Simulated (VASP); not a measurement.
Input of a VASP 6.6.1 run:

Contents of INCAR:

```
  PREC = Accurate
  ENCUT = 600
  EDIFF = 1E-6
  ISMEAR = -1
  SIGMA = 0.02
  LREAL = F
  LASPH = T
  NELM = 80
  ALGO = Normal
  ISIF = 3
  LWAVE = F
  LCHARG = F
  LDIPOL = T
  IDIPOL = 3
  DIPOL = 0.5 0.5 0.294
  IBRION = 2
  NSW = 80
  EDIFFG = -0.005
```

KPOINTS

```
regular mesh
0
Gamma
  12 12 1
```

The input POSCAR:

```
MoS2
1.0
    3.1852094995      0.0000000000      0.0000000000
   -1.5926047497      2.7584723429      0.0000000000
    0.0000000000      0.0000000000     30.5725179208
Mo S
1 2
Direct
    0.3333333333      0.6666666667      0.2943820337
    0.6666666667      0.3333333333      0.3454923533
    0.6666666667      0.3333333333      0.2432717140
```

Potentials or basis: VASP PAW LDA potentials, release 64 (Mo_sv, S).

The run is started by

```console
$ cat potpaw_LDA.64/Mo_sv/POTCAR potpaw_LDA.64/S/POTCAR > POTCAR
$ mpirun -np 1 vasp_std > vasp.out
```

Problem. Predict the space group after relaxing (to 0.1 Å).

Solution. P-6m2 (No. 187).

Problem. What does it give for the relaxed cell?

Solution. a = 3.122 Å, b = 3.122 Å, c = 30.439 Å, α = 90.00°, β = 90.00°, γ = 120.00°.

Problem. Predict the band gap on the k mesh.

Solution. 1.86 eV.

Final structure:
```
CELL_PARAMETERS angstrom
3.12187 0.00000 0.00000
-1.56094 2.70362 0.00000
0.00000 0.00000 30.43852
ATOMIC_POSITIONS crystal
Mo 0.33333 0.66667 0.29438
S 0.66667 0.33333 0.34539
S 0.66667 0.33333 0.24337
```

Time and hardware: the LDA cell relaxation behind this (3 atoms in its input) took 13 min (wall time) on one MPI rank of AMD EPYC 7R43 (Zen 3). The host was shared, so the time is rough.
